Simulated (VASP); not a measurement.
# Zr (C2/c) in VASP: relaxation of cell and atoms with PBE

Aim: the relaxation of cell and atoms of Zr with PBE.

All numbers are computed with VASP 6.6.1; they aren't measurements. Logs are shortened: lines on timing, memory, paths and dates and some standing lists are left out, and cuts for length are marked.

## (1) The cell of the first run

Symmetry: C2/c, No. 15, monoclinic system. The conventional cell has a = 3.021 Å, b = 8.796 Å, c = 3.639 Å, α = 90.00°, β = 92.02°, γ = 90.00°. Zr (site symmetry 2) has 10 Zr at 2.94 to 3.64 Å within 3.9 Å.

## (2) Relaxation of cell and atoms, PBE

The input, INCAR:

```
SYSTEM = Zr
ALGO = Normal ; EDIFF = 1E-6
EDIFFG = -0.04 ; ENCUT = 600
GGA = PE ; IBRION = 2
ISIF = 3 ; ISMEAR = 0
LASPH = .True. ; LCHARG = .False.
LREAL = .False. ; LWAVE = .False.
NELM = 100 ; NSW = 90
PREC = Accurate ; SIGMA = 0.1
```

The input, KPOINTS:

```
k-points
0
Gamma
  6 6 6
  0 0 0
```

The input, POSCAR:

```
Zr
1.0
    1.5105802049     -4.3979401265      0.0000000000
    1.5105802049      4.3979401265      0.0000000000
   -0.1282846313      0.0000000000      3.6371123222
Zr
2
Direct
    0.8690000000      0.1310000000      0.2500000000
    0.1310000000      0.8690000000      0.7500000000
```

Potentials or basis: VASP PAW PBE potentials, release 64 (Zr_sv).

On the command line:

```bash
> cat potpaw_PBE.64/Zr_sv/POTCAR > POTCAR
> mpirun -np 1 vasp_std > vasp.out
```

OUTCAR:

```text
SYSTEM = Zr
   EDIFF = 1E-6
   EDIFFG = -0.04
   ENCUT = 600
   GGA = PE
   IBRION = 2
   ISIF = 3
   ISMEAR = 0
   LASPH = .True.
   LREAL = .False.
   NELM = 100
   NSW = 90
   PREC = Accurate

 ion  position               nearest neighbor table
   1  0.869  0.131  0.250-   2 2.94   2 2.94   2 3.13   2 3.13   2 3.19   2 3.19
   2  0.131  0.869  0.750-   1 2.94   1 2.94   1 3.13   1 3.13   1 3.19   1 3.19

  LATTYP: Found a base centered monoclinic cell.
 ALAT       =     3.0211604098
 B/A-ratio  =     2.9114244396
 C/A-ratio  =     1.2046278548
 COS(beta)  =    -0.0352490928

  Lattice vectors:

 A1 = (   1.5105802049,  -4.3979401265,   0.0000000000)
 A2 = (   1.5105802049,   4.3979401265,   0.0000000000)
 A3 = (  -0.1282846313,   0.0000000000,   3.6371123222)

Analysis of symmetry for initial positions (statically):
=====================================================================
 Subroutine PRICEL returns:
 Original cell was already a primitive cell.

 Routine SETGRP: Setting up the symmetry group for a
 base centered monoclinic supercell.

 Subroutine GETGRP returns: Found  4 space group operations
 (whereof  2 operations were pure point group operations)
 out of a pool of  4 trial point group operations.

The static configuration has the point symmetry S_2 .
 The point group associated with its full space group is C_2h.

Analysis of symmetry for dynamics (positions and initial velocities):
=====================================================================
 Subroutine PRICEL returns:
 Original cell was already a primitive cell.

 Routine SETGRP: Setting up the symmetry group for a
 base centered monoclinic supercell.

 Subroutine GETGRP returns: Found  4 space group operations
 (whereof  2 operations were pure point group operations)
 out of a pool of  4 trial point group operations.

The dynamic configuration has the point symmetry S_2 .
 The point group associated with its full space group is C_2h.

 Subroutine INISYM returns: Found  4 space group operations
 (whereof  2 operations are pure point group operations),
 and found     1 'primitive' translations

----------------------------------------------------------------------------------------

                                     Primitive cell

  volume of cell :      48.3259

  direct lattice vectors                    reciprocal lattice vectors
     1.510580205 -4.397940126  0.000000000     0.330998644 -0.113689588  0.011674657
     1.510580205  4.397940126  0.000000000     0.330998644  0.113689588  0.011674657
    -0.128284631  0.000000000  3.637112322     0.000000000  0.000000000  0.274943392

  length of vectors
     4.650132247  4.650132247  3.639373983     0.350173846  0.350173846  0.274943392

[... 110 lines left out ...]
   LRPA    =     F    only Hartree local field effects (RPA)
 conjugate gradient relaxation of ions
 non-spin polarized calculation
 Gauss-broadening in eV      SIGMA  =   0.10
  energy-cutoff  :      600.00
  volume of cell :       48.33
 maximum number of plane-waves:      1627
 NGX is ok and might be reduce to    40

--------------------------------------- Ionic step        1  -------------------------------------------

 number of electron      24.0000000 magnetization

 Free energy of the ion-electron system (eV)
  ---------------------------------------------------
  ext. energy  EPLUGINS =         0.00000000
  ---------------------------------------------------
  free energy    TOTEN  =       -16.19012884 eV

  energy without entropy =      -16.17463594  energy(sigma->0) =      -16.18238239

------------------------ aborting loop because EDIFF is reached ----------------------------------------

  FORCE on cell =-STRESS in cart. coord.  units (eV):
  Direction    XX          YY          ZZ          XY          YZ          ZX
  --------------------------------------------------------------------------------------
  -------------------------------------------------------------------------------------
  Total        0.6984970      0.5185256     -1.3540068      0.0000000      0.0000000     -0.1486476
  in kB       23.1576934     17.1909940    -44.8902081      0.0000000      0.0000000     -4.9282025
  external PRESSURE =      -1.5138402 kB  Pullay stress =       0.0000000 kB
[... 89 lines left out ...]
  FREE ENERGIE OF THE ION-ELECTRON SYSTEM (eV)
  ---------------------------------------------------
  free  energy   TOTEN  =       -16.3577000526 eV

  energy  without entropy=      -16.3422398963  energy(sigma->0) =      -16.34996997

[... ionic steps 4 to 46 ...]

--------------------------------------- Ionic step       47  -------------------------------------------

 number of electron      24.0000000 magnetization

------------------------ aborting loop because EDIFF is reached ----------------------------------------
[... 67 lines left out ...]
--------------------------------------- Ionic step       49  -------------------------------------------

 number of electron      24.0000000 magnetization

 Free energy of the ion-electron system (eV)
  ---------------------------------------------------
  ext. energy  EPLUGINS =         0.00000000
  ---------------------------------------------------
  free energy    TOTEN  =       -16.90326244 eV

  energy without entropy =      -16.88900606  energy(sigma->0) =      -16.89613425

 E-fermi :   8.9185     XC(G=0): -11.1293

 val. band max:        8.9048999169   @ k =   0.0000   0.0000   0.3333
 cond. band min:       8.9262118619   @ k =   0.0000   0.0000   0.5000
 fundamental gap:      0.0213119450
 Fermi energy:         8.9184640464

 k-point     1 :       0.0000    0.0000    0.0000
  band No.  band energies     occupation
      1     -39.6485      2.00000
      2     -39.4963      2.00000
      3     -18.1726      2.00000
      4     -17.2875      2.00000
      5     -17.1691      2.00000
      6     -17.1628      2.00000
[... 433 lines left out ...]
      3     -18.0308      2.00000
      4     -17.4716      2.00000
      5     -17.4115      2.00000
      6     -17.2285      2.00000
[... 8 lines left out ...]
     15      11.1009      0.00000
     16      11.1691      0.00000

 [... further k-points ...]

------------------------ aborting loop because EDIFF is reached ----------------------------------------

  FORCE on cell =-STRESS in cart. coord.  units (eV):
  Direction    XX          YY          ZZ          XY          YZ          ZX
  --------------------------------------------------------------------------------------
  -------------------------------------------------------------------------------------
  Total       -0.0063769      0.0275275     -0.0269450      0.0000000      0.0000000     -0.0156513
  in kB       -0.2222113      0.9592320     -0.9389326      0.0000000      0.0000000     -0.5453895
  external PRESSURE =      -0.0673040 kB  Pullay stress =       0.0000000 kB
[... 17 lines left out ...]
  FREE ENERGIE OF THE ION-ELECTRON SYSTEM (eV)
  ---------------------------------------------------
  free  energy   TOTEN  =       -16.9032624428 eV

  energy  without entropy=      -16.8890060566  energy(sigma->0) =      -16.89613425

 reached required accuracy - stopping structural energy minimisation
```

Run time: 22 min. Hardware: 1 thread of Intel Xeon Platinum 8488C (Sapphire Rapids), shared host; peak memory 0.27 GiB.

Results:

| Quantity | Value |
| --- | --- |
| Free energy | -16.9033 eV |
| Relaxed volume | 22.99 Å³/atom |
| Relaxed cell | a = 5.536 Å, b = 5.536 Å, c = 3.168 Å, α = 98.11°, β = 98.11°, γ = 146.95° |
| Space group after relaxing (to 0.1 Å) | Fddd (No. 70) |
| Energy gained by relaxing | 356.6 meV/atom |
| Ionic steps | 49 |
| Pressure after relaxing | 0.0 GPa |
| Largest force after relaxing | 0.009 eV/Å |
| Band gap on the k mesh | zero (bands 12 and 13 overlap by 1.32 eV) |

Forces in eV/Å, atoms in the order of the input:
```
Zr   0.000  0.009  0.000
Zr   0.000 -0.009  0.000
```

Stress tensor (GPa, compression positive):
```
-0.02  0.00 -0.05
 0.00  0.10  0.00
-0.05  0.00 -0.09
```

The path:
| step | energy change (eV) | largest force (eV/Å) | pressure (GPa) | volume (Å³) |
| --- | --- | --- | --- | --- |
| 1 | 0.0000 | 0.9030 | -0.15 | 48.33 |
| 3 | -0.1676 | 0.5406 | 3.07 | 47.76 |
| 5 | -0.3563 | 0.6119 | 0.38 | 49.79 |
| 7 | -0.3690 | 0.7564 | -0.22 | 50.62 |
| 9 | -0.4753 | 0.2486 | -2.39 | 51.13 |
| 11 | -0.5015 | 0.4040 | 0.68 | 49.00 |
| 13 | -0.5189 | 0.0507 | -0.70 | 48.85 |
| 15 | -0.5259 | 0.0021 | 0.25 | 47.90 |
| 17 | -0.5280 | 0.0224 | -0.29 | 48.16 |
| 19 | -0.5299 | 0.0476 | 0.47 | 47.72 |
| 21 | -0.5324 | 0.0592 | 0.33 | 47.74 |
| 23 | -0.5363 | 0.1643 | -0.15 | 47.71 |
| 25 | -0.5409 | 0.2547 | -0.45 | 47.60 |
| 27 | -0.5684 | 0.8482 | 0.03 | 46.49 |
| 29 | -0.5698 | 0.6424 | -0.65 | 47.09 |
| 31 | -0.5728 | 0.6857 | -0.56 | 46.92 |
| 33 | -0.5750 | 0.7362 | -0.56 | 46.80 |
| 35 | -0.5836 | 0.8030 | -0.28 | 46.57 |
| 37 | -0.6359 | 0.6564 | 0.36 | 46.10 |
| 39 | -0.6472 | 0.5187 | 0.75 | 45.83 |
| 41 | -0.6610 | 0.3949 | 0.51 | 45.91 |
| 43 | -0.7023 | 0.0241 | -2.36 | 47.25 |
| 45 | -0.7115 | 0.0148 | -0.61 | 46.29 |
| 47 | -0.7124 | 0.0289 | 0.08 | 45.93 |
| 49 | -0.7131 | 0.0090 | -0.01 | 45.98 |

Final structure:
```
Zr
1.0
     1.52966   -5.30743   -0.37377
     1.52966    5.30743   -0.37377
    -0.87398    0.00000    3.04524
Zr
2
Cartesian
  1.3112 -3.9818 0.3875
  0.8742 3.9818 1.9102
```

Caveat: the k points lie up to 0.40 Å⁻¹ apart in the final cell, too coarse for converged energies and pressures of a metal; a cell axis changed by over 15 % at a fixed basis, so the end point is rough.

The gap in the log of VASP goes by the Fermi energy; the results here count the filled bands.